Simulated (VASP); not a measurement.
Rh: single point with r2SCAN

Crystal: Rh.

```
Rh
1.0
     2.69001    0.00000    0.00000
    -1.34501    2.32962    0.00000
     0.00000    0.00000    4.56134
Rh
2
Direct
  0.66667 0.33333 0.75000
  0.33333 0.66667 0.25000
```

This cell differs from its parent crystal: strain -0.015 along x and y, +0.030 along z.

```yaml
Program: VASP 6.6.1
Task: single point
Functional: r2SCAN
Potentials_or_basis: VASP PAW PBE potentials, release 64 (Rh_pv)
Cutoff: 520 eV
k_mesh: 18 × 18 × 12
Occupations: gaussian, width 0.15 eV
Spin: no spin polarisation
```

```yaml
Pressure: -7.9 GPa
Band_gap_on_the_k_mesh: zero (bands 15 and 16 overlap by 2.50 eV)
```

Stress tensor (GPa, compression positive):
```
 -4.16   0.00   0.00
  0.00  -4.16   0.00
  0.00   0.00 -15.50
```

Levels at points of the mesh, in eV from the Fermi level:
```
           k point  band 12  band 13  band 14  band 15  band 16  band 17  band 18  band 19
(0.00, 0.00, 0.00)    -2.51    -2.51    -1.53    -1.53     0.18     0.18     0.51     8.02
(0.50, 0.00, 0.00)    -2.29    -1.84     0.48     0.66     0.89     3.23     5.41    10.57
(0.00, 0.00, 0.50)    -2.96    -2.96    -2.96    -0.38    -0.38    -0.38    -0.38    14.67
(0.50, 0.00, 0.50)    -1.45    -0.21    -0.21     0.80     0.80     2.89     2.89     9.61
```

It took 7 min on 1 thread of Intel(R) Xeon(R) 6975P-C (Granite Rapids), on a shared host, peak memory 0.24 GiB.

Caveat: the cell differs from its parent crystal (strain -0.015 along x and y, +0.030 along z); the stress differs along the axes, from -16 to -4 GPa; the PAW data sets were made with another functional, which shifts forces and pressure a little.
